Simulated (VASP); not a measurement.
NiSb:

```
CELL_PARAMETERS angstrom
3.92800 0.00000 0.00000
-1.96400 3.40175 0.00000
0.00000 0.00000 5.12000
ATOMIC_POSITIONS crystal
Sb 0.66667 0.33333 0.75000
Sb 0.33333 0.66667 0.25000
Ni 0.00000 0.00000 0.50000
Ni 0.00000 0.00000 0.00000
```

Base run:

* Program: VASP 6.6.1
* Functional: PBE
* Potentials or basis: VASP PAW PBE potentials, release 64 (Sb_d_GW, Ni_sv_GW)
* Cutoff: 690 eV
* k mesh: 7 × 7 × 5
* Occupations: fermi-dirac, width 0.05 eV
* Spin: collinear spin, ferromagnetic start
* Starting moments: [0.0, 0.0, 1.5, 1.5] μB
* Fixed moment: 3 μB

Its results: pressure 11.3 GPa; site moments Sb +0.34; Ni +0.91 μB.

Task: The run is repeated on the same cell with these changes: fixed moment from 3 μB to 1 μB; moments at the start from [0.0, 0.0, 1.5, 1.5] to [0.0, 0.0, 0.5, 0.5]. What comes out?

Result: Pressure 4.6 GPa; site moments Sb +0.10; Ni +0.34 μB.

Caveats: the cell stands under pressure; the total moment is fixed, so each spin has its own Fermi level and the state may be an excited one.

Timing: of two timed runs behind this (PBE single point; inputs of 4 atoms), the shorter needed 4.3 min of wall time and the longer 16 min, on one MPI rank of AMD EPYC 7R13 (Zen 3) or Intel Xeon Platinum 8559C (Emerald Rapids). Launch command: `mpirun -np 1 vasp_std > vasp.out`. The hosts were shared with other jobs, which can slow a run.
